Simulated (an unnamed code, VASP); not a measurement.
## LaH: VASP beside the unnamed code

File INCAR:

```
SYSTEM = LaH
ALGO = Normal
EDIFF = 1E-6
ENCUT = 500
GGA = PE
GGA_COMPAT = .FALSE.
ISIF = 2
ISMEAR = -1
LASPH = .TRUE.
LCHARG = .FALSE.
LMAXMIX = 6
LREAL = .FALSE.
LWAVE = .FALSE.
NBANDS = 13
NELM = 200
PREC = Accurate
SIGMA = 0.3
```

KPOINTS

```
k-points
0
G
  1 1 1
  0 0 0
```

The input POSCAR:

```
LaH
1.0
    4.2000000000      0.0000000000      0.0000000000
    0.0000000000      4.2000000000      0.0000000000
    0.0000000000      0.0000000000      4.2000000000
La H
1 1
Direct
    0.0000000000      0.0000000000      0.0000000000
    0.1792146107      0.1075287664      0.0806465748
```

Input for the unnamed code:

```yaml
crystal:
  lattice:
    - [4.2, 0, 0]
    - [0, 4.2, 0]
    - [0, 0, 4.2]
  atoms:
    - { symbol: La, position: [0, 0, 0] }
    - { symbol: H, position: [0.1792146106667, 0.1075287664, 0.0806465748] }
kpoints:
  mp_grid: { grid: [1, 1, 1], shift: [0, 0, 0] }
hamiltonian:
  xc: pbe
  pseudopotentials:
    kind: all_electron
    relativity: scalar
    datasets: crystal
    dataset_error: "0.05 meV"
magnetization:
  spin_polarized: false
output:
  forces: true
  stress: true
scf:
  lower_state_search: "off"
  max_iter: 150
  occupations: { method: fermi_dirac, width: "0.3 eV" }
  convergence: { dr2_threshold: "1e-9 eV" }
```

Alike in both runs: task single point; functional PBE; k mesh 1 × 1 × 1; no spin polarisation.

|  | VASP | unnamed code |
| --- | --- | --- |
| version | VASP 6.6.1 | unnamed-code development build |
| potentials or method | VASP PAW PBE potentials, release 64 (La, H), cutoff 500 eV | all-electron unfrozen PAW, scalar-relativistic |
| occupations | fermi-dirac, width 0.3 eV | fermi-dirac |

|  | VASP | unnamed code | unnamed code less VASP |
| --- | --- | --- | --- |
| rms of the force components (eV/Å) | 50.461 | 48.081 | -2.3795 |

Atom by atom the forces differ by 2.383 eV/Å (rms over components). The unnamed code ran all-electron here, and VASP with PAW potentials.

The k mesh is coarse, so the values compare programs but aren't converged. Spin-orbit coupling is off throughout.
